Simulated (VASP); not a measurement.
Set up this calculation in VASP 6.6.1, as the native input.

```
Task                   : single point
Functional             : PBEsol
Potentials or basis    : VASP PAW PBE potentials, release 64 (W_sv, S)
Cutoff                 : 520 eV
k mesh                 : 12 × 12 × 2
Occupations            : gaussian, width 0.05 eV
Spin                   : no spin polarisation
Dipole correction      : no
Further INCAR settings : ALGO = Normal; EDIFF = 1e-07; NBANDS = 35
```

The structure of WS2 lies in POSCAR:

```
WS2
1.0
    3.1739402409      0.0000000000      0.0000000000
   -1.5869701204      2.7487128787      0.0000000000
    0.0000000000      0.0000000000     12.8084356442
W S
2 4
Direct
    0.3333333333      0.6666666667      0.2500000000
    0.6666666667      0.3333333333      0.7500000000
    0.3333333333      0.6666666667      0.6134192893
    0.6666666667      0.3333333333      0.1134192893
    0.3333333333      0.6666666667      0.8865807107
    0.6666666667      0.3333333333      0.3865807107
```

This cell differs from its parent crystal: atoms shifted along a free coordinate.

These files were run (other wordings do the same):

INCAR

```
SYSTEM = WS2
  ALGO = Normal
  EDIFF = 1E-7
  ENCUT = 520
  GGA = PS
  ISIF = 2
  ISMEAR = 0
  LASPH = .True.
  LCHARG = .True.
  LELF = .True.
  LREAL = .False.
  LVHAR = .True.
  LWAVE = .False.
  NBANDS = 35
  NELM = 80
  PREC = Accurate
  SIGMA = 0.05
```

KPOINTS

```
k-points
0
Gamma
  12 12 2
  0 0 0
```

Potentials or basis: VASP PAW PBE potentials, release 64 (W_sv, S).

Command:

```sh
$ cat potpaw_PBE.64/W_sv/POTCAR potpaw_PBE.64/S/POTCAR > POTCAR
$ mpirun -np 1 vasp_std > vasp.out
```

Results of the run:

- Pressure: -17.4 GPa
- Largest force: 2.996 eV/Å
- Band gap on the k mesh: 0.82 eV (least direct gap 1.66 eV)

Caveat: the cell differs from its parent crystal (atoms shifted along a free coordinate); the stress differs along the axes, from -29 to -11 GPa; the PAW data sets were made with another functional, which shifts forces and pressure a little; spin-orbit coupling is left out, which moves the levels of the heavy elements; this functional lacks dispersion, which binds layers or chains, so the pressure and a relaxed spacing across them are unreliable.

Wall time 74 s on 1 thread of Intel(R) Xeon(R) 6975P-C (Granite Rapids), on a shared host, peak memory 0.28 GiB.
